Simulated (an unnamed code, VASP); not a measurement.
# Two plane-wave programs on Au

```
Au
1.0
     1.42933   -2.55149    0.00000
     1.42933    2.55149    0.00000
     0.00000    0.00000    4.67179
Au
2
Direct
  0.66386 0.33614 0.25000
  0.33614 0.66386 0.75000
```

Alike in both runs: task single point; functional PBEsol; k mesh 26 × 26 × 14; occupations gaussian, width 0.15 eV; no spin polarisation.

```csv
,VASP,unnamed code
version,VASP 6.6.1,unnamed code
potentials or method,"VASP PAW PBE potentials, release 64 (Au)","scalar-relativistic, plane waves, PAW"
plane-wave cutoff (eV),520,420
valence electrons in the cell,22,38
```

|  | VASP | unnamed code | unnamed code less VASP |
| --- | --- | --- | --- |
| gap on the k mesh at the Fermi level (eV) | none | none | - |
| pressure (GPa) | -0.1 | 0.1 | +0.21 |
| traceless stress, the component that is largest in VASP (GPa) | 2.42 | 2.45 | +0.024 |
| rms of the force components (eV/Å) | 0.008 | 0.008 | +0.0002 |

VASP's potentials were made for PBE, not for PBEsol. Atom by atom the forces differ by 0.000 eV/Å (rms over components). A gap of «none» marks a metal or a gap that the smearing closes. With one functional, cell and mesh, what is left measures potentials, basis and numerics. VASP's potentials hold 22 valence electrons a cell and the unnamed code's 38, so a difference there can come from the potentials and not from the codes.

Spin-orbit coupling is off throughout.

Run times:

- unnamed code: 31 s of wall time on 1 thread of an Intel Xeon 6975P-C (Granite Rapids), started by `dft run input.yaml --threads 1 --pin off --max-ram 2560MiB --backend cpu --events-out ev --progress --plain --runs-dir out`.

Each time is that of a single run on a host shared with other jobs, which can slow it. A time includes anything else that the run computed. The unnamed code was a development build.
